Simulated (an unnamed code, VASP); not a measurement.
**YbN in VASP and in the unnamed code**

The input INCAR:

```
SYSTEM = YbN
ALGO = Normal
EDIFF = 1E-6
ENCUT = 520
GGA = PE
ISIF = 2
ISMEAR = -1
LASPH = .TRUE.
LCHARG = .FALSE.
LREAL = .FALSE.
LWAVE = .FALSE.
NBANDS = 22
NELM = 100
PREC = Accurate
SIGMA = 0.08
```

KPOINTS

```
k-points
0
G
  11 11 11
  0 0 0
```

POSCAR

```
YbN
1.0
    0.0000000000      2.5724766192      2.5724766192
    2.5724766192      0.0000000000      2.5724766192
    2.5724766192      2.5724766192      0.0000000000
Yb N
1 1
Direct
    0.0000000000      0.0000000000      0.0000000000
    0.2500000000      0.2500000000      0.2500000000
```

Input for the unnamed code:

```yaml
crystal:
  lattice:
    - [0.0, 2.5724766192, 2.5724766192]
    - [2.5724766192, 0.0, 2.5724766192]
    - [2.5724766192, 2.5724766192, 0.0]
  atoms:
    - { symbol: Yb, position: [0.0, 0.0, 0.0] }
    - { symbol: "N", position: [0.25, 0.25, 0.25] }
kpoints:
  mp_grid: { grid: [11, 11, 11] }
scf:
  occupations: { method: fermi_dirac, width: 0.08 }
hamiltonian:
  xc: pbe
  pseudopotentials: { kind: all_electron, lapw: { basis_error: 0.001 } }
output:
  forces: true
  stress: true
  eigenvalues: true
```

Change from the starting cell: volume scaled by 0.98.

Alike in both runs: task single point; functional PBE; k mesh 11 × 11 × 11; occupations fermi-dirac, width 0.08 eV; no spin polarisation.

|  | VASP | unnamed code |
| --- | --- | --- |
| version | VASP 6.6.1 | unnamed code |
| potentials or method | VASP PAW PBE potentials, release 64 (Yb, N), cutoff 520 eV | all-electron LAPW, scalar-relativistic |

|  | VASP | unnamed code | unnamed code less VASP |
| --- | --- | --- | --- |
| pressure (GPa) | 2.5 | 2.1 | -0.43 |

The unnamed code ran all-electron here, and VASP with PAW potentials.

Neither program's run includes spin-orbit coupling.
